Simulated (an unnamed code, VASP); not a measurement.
## Ca: VASP beside the unnamed code

```xyz
1
Lattice="-2.0859 2.0859 2.0859 2.0859 -2.0859 2.0859 2.0859 2.0859 -2.0859" Properties=species:S:1:pos:R:3 pbc="T T T"
Ca    0.0000    0.0000    0.0000
```

Alike in both runs: task relaxation of cell and atoms; functional PBE; k mesh 14 × 14 × 14; occupations gaussian, width 0.1 eV; no spin polarisation.

```csv
,VASP,unnamed code
version,VASP 6.6.1,unnamed code
potentials or method,"VASP PAW PBE potentials, release 64 (Ca_sv), cutoff 600 eV","scalar-relativistic, plane waves, PAW"
valence electrons in the cell,10,10
```

|  | VASP | unnamed code | unnamed code less VASP |
| --- | --- | --- | --- |
| gap on the k mesh at the Fermi level, each at its own relaxed structure (eV) | none | none | - |
| relaxed volume (Å³/atom) | 42.19 | 42.11 | -0.077 |
| relaxed cell length with the largest relative difference (Å) | 3.798 | 3.796 | -0.0023 |

A gap of «none» marks a metal or a gap that the smearing closes.

Noted on VASP's run: the volume moved by over 15 %.

Cost of the runs:

- unnamed code: 5.1 s of wall time on 1 thread of an Intel Xeon 6975P-C (Granite Rapids), started by `dft run input.yaml --threads 1 --pin off --max-ram 2560MiB --backend cpu --events-out ev --progress --plain --runs-dir out`.

Each time is that of a single run on a shared host, so it is rough. The unnamed code's time covers its whole relaxation, of 5 steps. The unnamed code was a development build.
